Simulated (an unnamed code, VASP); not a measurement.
## Ba in VASP and in the unnamed code

File INCAR:

```
PREC = Accurate
ENCUT = 520
EDIFF = 1E-6
ISMEAR = -1
SIGMA = 0.08
LREAL = False
LASPH = True
NELM = 60
ALGO = Normal
ISIF = 2
LWAVE = False
LCHARG = True
GGA = PE
LELF = True
LVHAR = True
NBANDS = 17
```

Contents of KPOINTS:

```
Automatic mesh
0
Gamma
  10 10 10
```

The input POSCAR:

```
Ba
1.0
   -3.7169751248      3.7169751248      2.0126282348
    3.7169751248     -3.7169751248      2.0126282348
    3.7169751248      3.7169751248     -2.0126282348
Ba
2
Direct
   -0.3750000000     -0.1250000000     -0.2500000000
    0.3750000000      0.1250000000      0.2500000000
```

Input for the unnamed code:

```yaml
crystal:
  lattice:
    - [-3.7169751248, 3.7169751248, 2.0126282348]
    - [3.7169751248, -3.7169751248, 2.0126282348]
    - [3.7169751248, 3.7169751248, -2.0126282348]
  atoms:
    - { symbol: Ba, position: [-0.375, -0.125, -0.25] }
    - { symbol: Ba, position: [0.375, 0.125, 0.25] }
kpoints:
  mp_grid: { grid: [10, 10, 10] }
scf:
  occupations: { method: fermi_dirac, width: 0.08 }
hamiltonian:
  xc: pbe
  pseudopotentials: { kind: all_electron, lapw: { basis_error: 0.001 } }
output:
  forces: true
  stress: true
  eigenvalues: true
  populations: true
```

Change from the starting cell: volume scaled by 0.92, LAPW.

Alike in both runs: task single point; functional PBE; k mesh 10 × 10 × 10; occupations fermi-dirac, width 0.08 eV; no spin polarisation.

|  | VASP | unnamed code |
| --- | --- | --- |
| version | VASP 6.6.1 | unnamed code |
| potentials or method | VASP PAW PBE potentials, release 64 (Ba_sv), cutoff 520 eV | all-electron LAPW, scalar-relativistic |

The unnamed code gave:

| Item | Value |
| --- | --- |
| pressure (GPa) | 0.7 |

Task: Which values does VASP return?

Result: Pressure (GPa): 0.9.

The unnamed code ran all-electron here, and VASP with PAW potentials.

Neither program's run includes spin-orbit coupling.

How long it took:

- unnamed code: 25 s of wall time on 1 thread of an Arm Neoverse V1, started by `dft run input.yaml --threads 1 --pin off --max-ram 2048MiB --backend cpu --events-out ev --progress --plain --runs-dir out`.

Each time is that of a single run on a shared host, so it is rough. A time includes anything else that the run computed. The unnamed code was a development build.
